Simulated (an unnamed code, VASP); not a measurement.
## TiRe in VASP and in the unnamed code

```
Ti Re
1.0
     3.05564    0.00000    0.00000
     0.00000    3.05564    0.00000
     0.00000    0.00000    3.11800
Ti Re
1 1
Direct
  0.50000 0.50000 0.50000
  0.00000 0.00000 0.00000
```

Change from the starting cell: equal xx and yy strain of -2 %, crystal datasets.

Alike in both runs: task electric field gradients; functional PBEsol; k mesh 13 × 13 × 13; occupations fermi-dirac, width 0.05 eV; no spin polarisation.

|  | VASP | unnamed code |
| --- | --- | --- |
| version | VASP 6.6.1 | unnamed code |
| potentials or method | VASP PAW PBE potentials, release 64 (Ti_sv, Re), cutoff 520 eV | all-electron PAW with datasets made for the crystal, scalar-relativistic |

|  | VASP | unnamed code | unnamed code less VASP |
| --- | --- | --- | --- |
| pressure (GPa) | 1.6 | 1.7 | +0.11 |
| traceless stress, the component that is largest in VASP (GPa) | -2.74 | -2.72 | +0.016 |
| size of Vzz on the site where it differs most (V/Å²) | 21.9 | 22.4 | +0.54 |

VASP's potentials were made for PBE, not for PBEsol. The unnamed code ran all-electron here, and VASP with PAW potentials.

Spin-orbit coupling is off throughout.

How long it took:

|  | VASP | unnamed code |
| --- | --- | --- |
| wall time | not given | 57 s |
| run on | 1 core | 1 thread |
| processor | AMD EPYC 7R13 | Arm Neoverse V1 |
| launch command | `mpirun -np 1 vasp_std > vasp.out` | `dft run input.yaml --threads 1 --pin off --max-ram 3072MiB --backend cpu --events-out ev --progress --plain --runs-dir out` |

Each run was timed once on a host shared with other jobs, which can slow it. A time includes anything else that the run computed. The unnamed code was a development build.
